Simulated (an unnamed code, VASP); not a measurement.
BeCd2Se3 in VASP and in the unnamed code

Contents of INCAR:

```
SYSTEM = BeCd2Se3
PREC = Accurate ; ENCUT = 520
EDIFF = 1E-6 ; ISMEAR = 0
SIGMA = 0.1 ; LREAL = .FALSE.
LASPH = .TRUE. ; NELM = 80
ALGO = Normal ; ISIF = 2
LWAVE = .FALSE. ; LCHARG = .FALSE.
GGA = PE ; NBANDS = 31
```

The input KPOINTS:

```
regular mesh
0
G
  4 4 4
  0 0 0
```

Contents of POSCAR:

```
BeCd2Se3
1.0
    4.8193075700      0.0000000000      0.0000000000
    0.0000000000      4.8193075700      0.0000000000
    0.0000000000      0.0000000000      6.8630527100
Be Cd Se
1 2 3
Direct
    0.0000000000      0.0000000000      0.5000000000
    0.0000000000      0.5000000000      0.2679100000
    0.5000000000      0.0000000000      0.7320900000
    0.5000000000      0.5000000000      0.0000000000
    0.0000000000      0.0000000000      0.0000000000
    0.5000000000      0.5000000000      0.5000000000
```

Input for the unnamed code:

```yaml
crystal:
  lattice:
    - [4.81930757, 0.0, 0.0]
    - [0.0, 4.81930757, 0.0]
    - [0.0, 0.0, 6.86305271]
  atoms:
    - { symbol: Be, position: [0.0, 0.0, 0.5] }
    - { symbol: Cd, position: [0.0, 0.5, 0.26791] }
    - { symbol: Cd, position: [0.5, 0.0, 0.73209] }
    - { symbol: Se, position: [0.5, 0.5, 0.0] }
    - { symbol: Se, position: [0.0, 0.0, 0.0] }
    - { symbol: Se, position: [0.5, 0.5, 0.5] }
basis:
  ecutwfc: 420
kpoints:
  mp_grid: { grid: [4, 4, 4] }
hamiltonian:
  xc: pbe
scf:
  occupations: { method: gaussian, width: 0.1 }
  lower_state_search: "off"
output:
  forces: true
  stress: true
  eigenvalues: true
```

Change from the starting cell: species swapped into the Li3MnAs2 type (P-4m2, No. 115).

Alike in both runs: task single point; functional PBE; k mesh 4 × 4 × 4; occupations gaussian, width 0.1 eV; no spin polarisation.

|  | VASP | unnamed code |
| --- | --- | --- |
| version | VASP 6.6.1 | unnamed code |
| potentials or method | VASP PAW PBE potentials, release 64 (Be, Cd, Se) | scalar-relativistic, plane waves, PAW |
| plane-wave cutoff (eV) | 520 | 420 |
| valence electrons in the cell | 44 | 90 |

The unnamed code gave:

* gap on the k mesh at the Fermi level (eV): none
* pressure (GPa): -4.5
* rms of the force components (eV/Å): 0.152

**Question.** Which values does VASP return?

**Answer.** gap on the k mesh at the Fermi level (eV): none; pressure (GPa): -4.4; rms of the force components (eV/Å): 0.150.

Atom by atom the forces differ by 0.002 eV/Å (rms over components). A gap of «none» marks a metal or a gap that the smearing closes. With one functional, cell and mesh, what is left measures potentials, basis and numerics. VASP's potentials hold 44 valence electrons a cell and the unnamed code's 90, so a difference there can come from the potentials and not from the codes.

Cost of the runs:

- unnamed code: 5.6 s of wall time on 1 thread of an Intel Xeon 6975P-C (Granite Rapids), started by `dft run input.yaml --threads 1 --pin off --max-ram 2560MiB --backend cpu --events-out ev --progress --plain --runs-dir out`.

Each time is that of a single run on a shared host, so it is rough. A run may also have computed things that aren't shown. The unnamed code was a development build. These times show the scale of the cost.
